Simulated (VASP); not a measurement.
# Ga15CuHN16 (a cell with a defect) in VASP: electric field gradients with PBE

Aim: the electric field gradients of Ga15CuHN16 (a cell with a defect) with PBE.

All numbers are computed with VASP 6.6.1; they aren't measurements. Logs are shortened: lines on timing, memory, paths and dates and some standing lists are left out, and cuts for length are marked.

## Step 1: The cell of the first run

The cell holds a defect, 33 atoms: a = 6.437 Å, b = 6.437 Å, c = 10.487 Å, α = 90.00°, β = 90.00°, γ = 120.00°.

## Step 2: Electric field gradients, PBE, collinear spin

The input, INCAR:

```
SYSTEM = Ga15CuHN16
PREC     = Accurate       ! precision mode
ENCUT    = 520            ! plane-wave cutoff, eV
EDIFF    = 1E-8           ! SCF threshold, eV
ISMEAR   = 0              ! smearing method
SIGMA    = 0.01           ! smearing width, eV
LREAL    = .FALSE.        ! projectors in reciprocal space
LASPH    = .TRUE.         ! aspherical terms in the spheres
NELM     = 200            ! most SCF steps
ALGO     = Normal         ! electronic algorithm
ISIF     = 2              ! what is computed and relaxed
LWAVE    = .FALSE.        ! write WAVECAR
LCHARG   = .FALSE.        ! write CHGCAR
ISPIN    = 2              ! spin polarisation
MAGMOM   = 0 0 0 0 0 0 0 0 0 0 0 0 0 0 0 0 0.01 0.02 0 0 0 0 0 0.11 0 0.01 0.17 0.06 0.01 0.01 0 0.51 0 ! initial moments
LORBIT   = 11             ! projections on sites
NUPDOWN  = 1.0            ! fixed moment
LMAXMIX  = 4              ! l up to which the mixer works
GGA      = PE             ! functional
LEFG     = .TRUE.       
NBANDS   = 170            ! bands
GGA_COMPAT= .FALSE.
```

The input, KPOINTS:

```
Automatic mesh
0
Gamma
  1 1 1
  0.25 0.25 0.25
```

The input, POSCAR:

```
Ga15CuHN16
1.0
    6.4372426918      0.0000000000      0.0000000000
   -3.2186213459      5.5748157015      0.0000000000
    0.0000000000      0.0000000000     10.4870679887
Ga N Cu H
15 16 1 1
Direct
    0.3333333300      0.1666666650      0.2495684300
    0.1666666700      0.3333333350      0.4995684300
    0.3333333300      0.1666666650      0.7495684300
    0.1666666700      0.3333333350      0.9995684300
    0.3333333300      0.6666666650      0.2495684300
    0.1666666700      0.8333333350      0.4995684300
    0.3333333300      0.6666666650      0.7495684300
    0.1666666700      0.8333333350      0.9995684300
    0.8333333300      0.1666666650      0.2495684300
    0.8333333300      0.1666666650      0.7495684300
    0.6666666700      0.3333333350      0.9995684300
    0.8333333300      0.6666666650      0.2495684300
    0.6666666700      0.8333333350      0.4995684300
    0.8333333300      0.6666666650      0.7495684300
    0.6666666700      0.8333333350      0.9995684300
    0.3333333300      0.1666666650      0.4379315700
    0.1666666700      0.3333333350      0.1879315700
    0.3333333300      0.1666666650      0.9379315700
    0.1666666700      0.3333333350      0.6879315700
    0.3333333300      0.6666666650      0.4379315700
    0.1666666700      0.8333333350      0.1879315700
    0.3333333300      0.6666666650      0.9379315700
    0.1666666700      0.8333333350      0.6879315700
    0.8333333300      0.1666666650      0.4379315700
    0.6666666700      0.3333333350      0.1879315700
    0.8333333300      0.1666666650      0.9379315700
    0.6666666700      0.3333333350      0.6879315700
    0.8333333300      0.6666666650      0.4379315700
    0.6666666700      0.8333333350      0.1879315700
    0.8333333300      0.6666666650      0.9379315700
    0.6666666700      0.8333333350      0.6879315700
    0.6666666700      0.3333333350      0.4995684300
    0.1571780000      0.0785890000      0.4054130000
```

Potentials or basis: VASP PAW PBE potentials, release 64 (Ga_d, N, Cu, H).

Run with:

```sh
$ cat potpaw_PBE.64/Ga_d/POTCAR potpaw_PBE.64/N/POTCAR potpaw_PBE.64/Cu/POTCAR potpaw_PBE.64/H/POTCAR > POTCAR
$ mpirun -np 1 vasp_std > vasp.out
```

OUTCAR:

```text
SYSTEM = Ga15CuHN16
   PREC = Accurate
   ENCUT = 520
   EDIFF = 1E-8
   ISMEAR = 0
   LREAL = .FALSE.
   LASPH = .TRUE.
   NELM = 200
   ISIF = 2
   ISPIN = 2
   LORBIT = 11
   NUPDOWN = 1.0
   GGA = PE

 ion  position               nearest neighbor table
   1  0.333  0.167  0.250-  17 1.97  21 1.97  25 1.97  16 1.98
   2  0.167  0.333  0.500-  33 1.89  16 1.97  20 1.97  24 1.97  19 1.98
   3  0.333  0.167  0.750-  19 1.97  23 1.97  27 1.97  18 1.98
   4  0.167  0.333  1.000-  18 1.97  22 1.97  26 1.97  17 1.98
   5  0.333  0.667  0.250-  21 1.97  17 1.97  29 1.97  20 1.98
   6  0.167  0.833  0.500-  33 1.89  20 1.97  16 1.97  28 1.97  23 1.98
   7  0.333  0.667  0.750-  23 1.97  19 1.97  31 1.97  22 1.98
   8  0.167  0.833  1.000-  22 1.97  18 1.97  30 1.97  21 1.98
   9  0.833  0.167  0.250-  25 1.97  29 1.97  17 1.97  24 1.98
  10  0.833  0.167  0.750-  27 1.97  31 1.97  19 1.97  26 1.98
  11  0.667  0.333  1.000-  26 1.97  30 1.97  18 1.97  25 1.98
  12  0.833  0.667  0.250-  29 1.97  25 1.97  21 1.97  28 1.98
  13  0.667  0.833  0.500-  28 1.97  24 1.97  20 1.97  31 1.98
  14  0.833  0.667  0.750-  31 1.97  27 1.97  23 1.97  30 1.98
  15  0.667  0.833  1.000-  30 1.97  26 1.97  22 1.97  29 1.98
  16  0.333  0.167  0.438-  33 1.04   2 1.97   6 1.97  32 1.97   1 1.98
  17  0.167  0.333  0.188-   1 1.97   5 1.97   9 1.97   4 1.98
  18  0.333  0.167  0.938-   4 1.97   8 1.97  11 1.97   3 1.98
  19  0.167  0.333  0.688-   3 1.97   7 1.97  10 1.97   2 1.98
  20  0.333  0.667  0.438-   6 1.97   2 1.97  13 1.97   5 1.98
  21  0.167  0.833  0.188-   5 1.97   1 1.97  12 1.97   8 1.98
  22  0.333  0.667  0.938-   8 1.97   4 1.97  15 1.97   7 1.98
[... 8 lines left out ...]
  31  0.667  0.833  0.688-  14 1.97  10 1.97   7 1.97  13 1.98
  32  0.667  0.333  0.500-  24 1.97  28 1.97  16 1.97  27 1.98
  33  0.157  0.079  0.405-  16 1.04   6 1.89   2 1.89

  LATTYP: Found a hexagonal cell.
 ALAT       =     6.4372426918
 C/A-ratio  =     1.6291242215

  Lattice vectors:

 A1 = (   6.4372426918,   0.0000000000,   0.0000000000)
 A2 = (  -3.2186213459,   5.5748157015,   0.0000000000)
 A3 = (   0.0000000000,   0.0000000000,  10.4870679887)

Analysis of symmetry for initial positions (statically):
=====================================================================
 Subroutine PRICEL returns:
 Original cell was already a primitive cell.

 Routine SETGRP: Setting up the symmetry group for a
 hexagonal supercell.

 Subroutine GETGRP returns: Found  2 space group operations
 (whereof  2 operations were pure point group operations)
 out of a pool of 24 trial point group operations.

The static configuration has the point symmetry C_1h.

Analysis of symmetry for dynamics (positions and initial velocities):
=====================================================================
 Subroutine PRICEL returns:
 Original cell was already a primitive cell.

 Routine SETGRP: Setting up the symmetry group for a
 hexagonal supercell.

 Subroutine GETGRP returns: Found  2 space group operations
 (whereof  2 operations were pure point group operations)
 out of a pool of 24 trial point group operations.

The dynamic configuration has the point symmetry C_1h.

Analysis of structural, dynamic, and magnetic symmetry:
=====================================================================
 Subroutine PRICEL returns:
 Original cell was already a primitive cell.

 Routine SETGRP: Setting up the symmetry group for a
 hexagonal supercell.

 Subroutine GETGRP returns: Found  1 space group operations
 (whereof  1 operations were pure point group operations)
 out of a pool of 24 trial point group operations.

The overall configuration has the point symmetry C_1 .

 Subroutine INISYM returns: Found  1 space group operations
 (whereof  1 operations are pure point group operations),
 and found     1 'primitive' translations

----------------------------------------------------------------------------------------

                                     Primitive cell

[... 175 lines left out ...]
  ext. energy  EPLUGINS =         0.00000000
  ---------------------------------------------------
  free energy    TOTEN  =      -197.79580076 eV

  energy without entropy =     -197.79580076  energy(sigma->0) =     -197.79580076

 E-fermi :   5.7375     XC(G=0): -11.5354

 val. band max:        5.6746354086   @ k =   0.2500   0.2500   0.2500
 cond. band min:       5.7849726786   @ k =  -0.2500  -0.2500   0.2500
 fundamental gap:      0.1103372700
 Fermi energy:         5.4600553013

 spin component 1

 k-point     1 :       0.2500    0.2500    0.2500
  band No.  band energies     occupation
      1     -12.6590      1.00000
      2     -10.3859      1.00000
      3     -10.1845      1.00000
      4     -10.1355      1.00000
      5     -10.1118      1.00000
      6     -10.0154      1.00000
[... 937 lines left out ...]
    154      10.7619      0.00000
    155      10.9058      0.00000
 Fermi energy:         5.7375237037

 spin component 2

 k-point     1 :       0.2500    0.2500    0.2500
  band No.  band energies     occupation
      1     -12.6453      1.00000
      2     -10.3763      1.00000
      3     -10.1777      1.00000
      4     -10.1273      1.00000
      5     -10.1046      1.00000
      6     -10.0106      1.00000
[... 937 lines left out ...]
    154      10.7816      0.00000
    155      10.9230      0.00000
 [bands above 155 left out]

------------------------ aborting loop because EDIFF is reached ----------------------------------------

  FORCE on cell =-STRESS in cart. coord.  units (eV):
  Direction    XX          YY          ZZ          XY          YZ          ZX
  --------------------------------------------------------------------------------------
  -------------------------------------------------------------------------------------
  Total        0.0868260      2.1266474      7.4260119     -1.7675547     -0.1771676     -0.3068371
  in kB        0.3696374      9.0536058     31.6141670     -7.5248693     -0.7542415     -1.3062731
  external PRESSURE =      13.6791367 kB  Pullay stress =       0.0000000 kB

 VOLUME and BASIS-vectors are now :
 -----------------------------------------------------------------------------
  energy-cutoff  :      520.00
  volume of cell :      376.34
      direct lattice vectors                 reciprocal lattice vectors
     6.437242692  0.000000000  0.000000000     0.155346015  0.089689064  0.000000000
    -3.218621346  5.574815702  0.000000000     0.000000000  0.179378127  0.000000000
     0.000000000  0.000000000 10.487067989     0.000000000  0.000000000  0.095355537

 POSITION                                       TOTAL-FORCE (eV/Angst)
 -----------------------------------------------------------------------------------
      1.60931      0.92914      2.61724         0.957920      0.553052     -2.183786
      0.00000      1.85827      5.23901        -1.696368      1.645772      1.185191
      1.60931      0.92914      7.86078         0.179149      0.103431     -0.233213
      0.00000      1.85827     10.48254         0.008185     -0.016182     -0.222304
     -0.00000      3.71654      2.61724         0.111862      0.064587      0.026943
     -1.60931      4.64568      5.23901         0.577102     -2.291978      1.185192
[... 25 lines left out ...]
      3.21862      1.85827      5.23901         0.933979      0.539244      0.501490
      0.75884      0.43812      4.25159        -1.290900     -0.745305     -0.343707
 -----------------------------------------------------------------------------------
    total drift:                                0.000113      0.000009     -0.008702

  FREE ENERGIE OF THE ION-ELECTRON SYSTEM (eV)
  ---------------------------------------------------
  free  energy   TOTEN  =      -197.7958007559 eV

  energy  without entropy=     -197.7958007559  energy(sigma->0) =     -197.79580076

 Electric field gradients (V/A^2)
---------------------------------------------------------------------
 ion       V_xx      V_yy      V_zz      V_xy      V_xz      V_yz
---------------------------------------------------------------------
   1     -14.837   -13.167    28.004    -1.439     1.488     0.859
   2      11.185    -1.255    -9.929   -20.355   -15.066     3.850
   3      -2.163    -0.591     2.754    -1.354     0.160     0.092
   4      -1.454    -1.767     3.221    -0.439    -0.932     0.296
   5       1.024     2.451    -3.475    -1.228     1.342     0.775
   6     -15.779    25.711    -9.932    -4.784    -4.199   -14.972
[... 25 lines left out ...]
  32     -80.499   -44.851   125.349   -30.875    19.311    11.149
  33      14.020    -4.951    -9.068    16.430    12.052     6.958
---------------------------------------------------------------------

 Electric field gradients after diagonalization (V/A^2)
 (convention: |V_zz| > |V_xx| > |V_yy|)
----------------------------------------------------------------------
 ion       V_xx      V_yy      V_zz     asymmetry (V_yy - V_xx)/ V_zz
----------------------------------------------------------------------
   1     -15.733   -12.339    28.072       0.121
   2     -21.261   -10.099    31.361       0.356
   3       2.760     0.188    -2.948       0.872
   4      -2.096    -1.330     3.426       0.223
   5       3.157     0.870    -4.027       0.568
   6     -21.262   -10.104    31.366       0.356
[... 25 lines left out ...]
  32    -100.526   -27.024   127.550       0.576
  33     -14.437   -14.204    28.641       0.008
----------------------------------------------------------------------

           NMR quadrupolar parameters

 Cq : quadrupolar parameter    Cq=e*Q*V_zz/h
 eta: asymmetry parameters     (V_yy - V_xx)/ V_zz
 Q  : nuclear electric quadrupole moment in mb (millibarn)
----------------------------------------------------------------------
 ion       Cq(MHz)       eta       Q (mb)
----------------------------------------------------------------------
   1       0.068       0.121       1.000
   2       0.076       0.356       1.000
   3      -0.007       0.872       1.000
   4       0.008       0.223       1.000
   5      -0.010       0.568       1.000
   6       0.076       0.356       1.000
[... 25 lines left out ...]
  32       0.308       0.576       1.000
  33       0.069       0.008       1.000
----------------------------------------------------------------------

 total charge

# of ion       s       p       d       tot
------------------------------------------
    1        0.800   0.862  10.168  11.830
    2        0.797   0.862  10.170  11.829
    3        0.794   0.861  10.159  11.814
    4        0.792   0.858  10.160  11.810
    5        0.791   0.860  10.160  11.811
    6        0.797   0.862  10.170  11.829
[... 25 lines left out ...]
   32        0.418   0.463   9.136  10.017
   33        0.628   0.109   0.000   0.736
--------------------------------------------------
tot         32.761  53.114 161.567 247.443

 magnetization (x)

# of ion       s       p       d       tot
------------------------------------------
    1        0.000   0.001   0.001   0.002
    2       -0.001  -0.001   0.002   0.000
    3       -0.001   0.002   0.004   0.005
    4       -0.000   0.001   0.001   0.001
    5       -0.000  -0.000   0.000  -0.000
    6       -0.001  -0.001   0.002   0.000
[... 25 lines left out ...]
   32       -0.002   0.036   0.450   0.484
   33       -0.001   0.000   0.000  -0.001
--------------------------------------------------
tot          0.010   0.374   0.470   0.854
```

Wall time 84 min (1 thread of Intel Xeon 8259CL, shared host); peak memory 0.92 GiB.

What came out:

```yaml
Free_energy: -197.7958 eV
Pressure: 1.4 GPa
Largest_force: 2.644 eV/Å
Net_moment: 1.00 μB per cell
Site_moments: Ga +0.00, +0.01, -0.00 (each value once); N +0.01, -0.00, +0.00, +0.07, +0.14 (each value once); Cu +0.48; H -0.00 μB
Largest_electric_field_gradient_by_atom: Ga +28.1, +31.4, -2.9, +3.4, -4.0, -2.0, -7.1, -6.0, -1.3, +7.9, -2.1 (each value once); N +40.4, -9.9, -8.7, -6.4, +10.6, -9.4, +9.6, -11.4, +7.1, -10.7, -9.6 (each value once); Cu +127.5; H +28.6 V/Å²
Valence_electrons_inside_the_program's_atomic_spheres: Ga 11.83, 11.81, 11.82 (each value once); N 3.84, 3.71, 3.69, 3.68 (each value once); Cu 10.02; H 0.74
```

Forces on the atoms (eV/Å):
```
Ga   0.958  0.553 -2.184
Ga  -1.696  1.646  1.185
Ga   0.179  0.103 -0.233
Ga   0.008 -0.016 -0.222
Ga   0.112  0.065  0.027
Ga   0.577 -2.292  1.185
Ga   0.097  0.056 -0.174
Ga  -0.010  0.015 -0.222
Ga  -0.205 -0.044  0.295
Ga  -0.230  0.047 -0.383
Ga   0.000  0.000 -0.147
Ga  -0.140 -0.156  0.295
Ga   0.229  0.132 -0.134
Ga  -0.074 -0.223 -0.383
Ga   0.006  0.004 -0.085
N   -0.592 -0.342 -0.495
N    0.132 -0.023  0.250
N   -0.022 -0.012  0.172
N    0.124 -0.075 -0.039
N    0.012  0.007 -0.077
N    0.046  0.126  0.250
N   -0.045 -0.026  0.148
N   -0.003  0.144 -0.039
N    0.924 -0.564 -0.120
N   -0.108 -0.063  0.040
N    0.046  0.015  0.211
N    0.102  0.059  0.551
N   -0.026  1.082 -0.120
N   -0.072 -0.041 -0.108
N    0.036  0.032  0.211
N   -0.008 -0.005  0.188
Cu   0.934  0.539  0.501
H   -1.291 -0.745 -0.344
```

Electric field gradients, principal values (V/Å²):
```tsv
atom	least	middle	greatest (by size)
1 Ga	-12.339	-15.733	28.072
2 Ga	-10.099	-21.261	31.361
3 Ga	0.188	2.760	-2.948
4 Ga	-1.330	-2.096	3.426
5 Ga	0.870	3.157	-4.027
6 Ga	-10.104	-21.262	31.366
7 Ga	0.937	1.057	-1.994
8 Ga	-1.326	-2.101	3.427
9 Ga	1.689	5.375	-7.063
10 Ga	1.691	4.288	-5.978
11 Ga	0.200	1.077	-1.277
12 Ga	1.689	5.374	-7.063
13 Ga	-2.856	-5.019	7.875
14 Ga	1.687	4.287	-5.974
15 Ga	0.819	1.322	-2.141
16 N	-17.685	-22.747	40.432
17 N	1.761	8.172	-9.933
18 N	4.291	4.408	-8.699
19 N	1.745	4.683	-6.427
20 N	-0.822	-9.755	10.577
21 N	1.763	8.170	-9.933
22 N	4.340	5.040	-9.379
23 N	1.744	4.683	-6.428
24 N	-1.344	-8.221	9.564
25 N	3.563	7.851	-11.414
26 N	4.285	5.137	-9.422
27 N	-2.333	-4.806	7.139
28 N	-1.344	-8.221	9.564
29 N	5.316	5.353	-10.669
30 N	4.285	5.137	-9.422
31 N	3.379	6.232	-9.611
32 Cu	-27.024	-100.526	127.550
33 H	-14.204	-14.437	28.641
```

Caveat: the k points lie up to 0.56 Å⁻¹ apart; without QUAD_EFG the Cq values of the log hold for a quadrupole moment of 1 mb, not for the nuclei; the total moment is fixed, so each spin has its own Fermi level and the state may be an excited one.
